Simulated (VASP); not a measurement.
Wanted: the native input for a VASP 6.6.1 run.

```yaml
Task: single point
Functional: PBE
Potentials_or_basis: VASP PAW PBE potentials, release 64 (Re, Br, K_sv)
Cutoff: 520 eV
k_mesh: 3 × 3 × 3, shifted
Occupations: methfessel-paxton, width 0.1447 eV
Spin: collinear spin
Starting_moments: "[1.0, 0.0, 0.0, 0.0, 0.0, 0.0, 0.0, 0.0] μB"
Dipole_correction: no
Further_INCAR_settings: ALGO = Normal; EDIFF = 1e-07; NBANDS = 44; ISYM = 0
```

The structure of K2ReBr5 lies in POSCAR:

```
K2ReBr5
1.0
   -0.0177680000      5.2718370000      5.2530630000
    5.2514680000      0.0054170000      5.2298780000
    5.2712020000      5.2683860000     -0.0143170000
Re Br K
1 5 2
Direct
    0.9851710000      0.0032580000      0.9545960000
    0.7730930000      0.2288730000      0.2188580000
    0.2590370000      0.7774740000      0.7595660000
    0.7521650000      0.2026950000      0.7694880000
    0.3124480000      0.2150460000      0.7526740000
    0.7691460000      0.7771330000      0.1732870000
    0.2225970000      0.2488230000      0.2753610000
    0.8186510000      0.7345760000      0.7034430000
```

The input as run:

INCAR

```
  ALGO = Normal
  EDIFF = 1E-7
  ENCUT = 520
  GGA = PE
  ISIF = 2
  ISMEAR = 1
  ISPIN = 2
  ISYM = 0
  LASPH = True
  LCHARG = False
  LMAXMIX = 4
  LORBIT = 11
  LREAL = False
  LWAVE = False
  MAGMOM = 1 0 0 0 0 0 0 0
  NBANDS = 44
  NELM = 150
  PREC = Accurate
  SIGMA = 0.1447
```

KPOINTS

```
Automatic mesh
0
Gamma
  3 3 3
  0 0.5 0.5
```

Potentials or basis: VASP PAW PBE potentials, release 64 (Re, Br, K_sv).

Launch:

```bash
$ cat potpaw_PBE.64/Re/POTCAR potpaw_PBE.64/Br/POTCAR potpaw_PBE.64/K_sv/POTCAR > POTCAR
$ mpirun -np 1 vasp_std > vasp.out
```

It gave:

```json
{
 "Pressure": "4.1 GPa",
 "Largest force": "6.313 eV/Å",
 "Band gap on the k mesh": "zero (filled and empty bands overlap)",
 "Net moment": "2.00 μB per cell",
 "Site moments": "Re +1.48; Br +0.04, +0.07, +0.01 (each value once); K +0.00 μB",
 "Valence electrons inside the program's atomic spheres": "Re 6.10; Br 4.87, 4.95, 4.96, 4.84, 4.93; K 7.53, 7.54"
}
```

Caveat: the cell stands under pressure; spin-orbit coupling is left out, which moves the levels of the heavy elements; forces of over 1 eV/Å act on the atoms, so gaps and moduli don't describe the material at rest.

Wall time 16 min on 1 thread of Intel(R) Xeon(R) Platinum 8259CL CPU @ 2.50GHz (Skylake/Cascade Lake) (shared host), peak memory 0.72 GiB.
